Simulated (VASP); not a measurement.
Here is a VASP 6.6.1 calculation.

INCAR

```
SYSTEM = PbF2
PREC = Accurate ; ENCUT = 520
EDIFF = 1E-6 ; ISMEAR = 0
SIGMA = 0.01 ; LREAL = .False.
LASPH = .True. ; NELM = 100
ALGO = Normal ; ISIF = 2
LWAVE = .False. ; LCHARG = .False.
GGA = PE ; NBANDS = 21
```

File KPOINTS:

```
Automatic mesh
0
Gamma
  6 6 6
  0 0 0
```

Contents of POSCAR:

```
PbF2
1.0
    0.0000000000      2.9458082858      2.9458082858
    2.9458082858      0.0000000000      2.9458082858
    2.9458082858      2.9458082858      0.0000000000
Pb F
1 2
Direct
    0.0000000000      0.0000000000      0.0000000000
    0.2500000000      0.2500000000      0.2500000000
    0.7500000000      0.7500000000      0.7500000000
```

Potentials or basis: VASP PAW PBE potentials, release 64 (Pb_d, F).

Launch:

```bash
$ cat potpaw_PBE.64/Pb_d/POTCAR potpaw_PBE.64/F/POTCAR > POTCAR
$ mpirun -np 1 vasp_std > vasp.out
```

What does it give for the band gap on the k mesh?

4.44 eV (least direct gap 4.56 eV).

What does it give for the pressure?

4.0 GPa.

Caveat: the cell stands under pressure; spin-orbit coupling is left out, which moves the levels of the heavy elements. Expect the measured gap to be larger: semilocal functionals such as PBE lack the derivative discontinuity.

Cost: the PBE single point behind this (3 atoms in its input) took 23 s (wall time) on one MPI rank of AMD EPYC 7R43 (Zen 3). The host was shared with other jobs.
